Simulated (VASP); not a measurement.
Wanted: the native input for a VASP 6.6.1 run.

```
Task                   : single point
Functional             : PBE
Potentials or basis    : VASP PAW PBE potentials, release 64 (Zr_sv, Si)
Cutoff                 : 520 eV
k mesh                 : 14 × 14 × 14
Occupations            : gaussian, width 0.05 eV
Spin                   : no spin polarisation
Dipole correction      : no
Further INCAR settings : ALGO = Normal; EDIFF = 1e-06; NBANDS = 17
```

The structure of ZrSi2 lies in POSCAR:

```
ZrSi2
1.0
   -1.7031937977      1.7031937977      4.6984290890
    1.7031937977     -1.7031937977      4.6984290890
    1.7031937977      1.7031937977     -4.6984290890
Zr Si
1 2
Direct
    0.0000000000      0.0000000000      0.0000000000
    0.3093954497      0.3093954497      0.0000000000
    0.6906045503      0.6906045503      0.0000000000
```

The input as run:

INCAR

```
SYSTEM = ZrSi2
ALGO = Normal ; EDIFF = 1E-6
ENCUT = 520 ; GGA = PE
ISIF = 2 ; ISMEAR = 0
LASPH = .TRUE. ; LCHARG = .FALSE.
LREAL = .FALSE. ; LWAVE = .FALSE.
NBANDS = 17 ; NELM = 60
PREC = Accurate ; SIGMA = 0.05
```

KPOINTS

```
k-points
0
G
  14 14 14
  0 0 0
```

Potentials or basis: VASP PAW PBE potentials, release 64 (Zr_sv, Si).

Command:

```bash
$ cat potpaw_PBE.64/Zr_sv/POTCAR potpaw_PBE.64/Si/POTCAR > POTCAR
$ mpirun -np 1 vasp_std > vasp.out
```

Results of the run:

```yaml
Pressure: -10.0 GPa
Largest_force: 0.004 eV/Å
Band_gap_on_the_k_mesh: zero (bands 10 and 11 overlap by 1.28 eV)
```

Caveat: the cell stands under tension.

Wall time 6.8 min on 1 thread of AMD EPYC 9R14 (Zen 4), with other jobs on the host, peak memory 0.36 GiB.
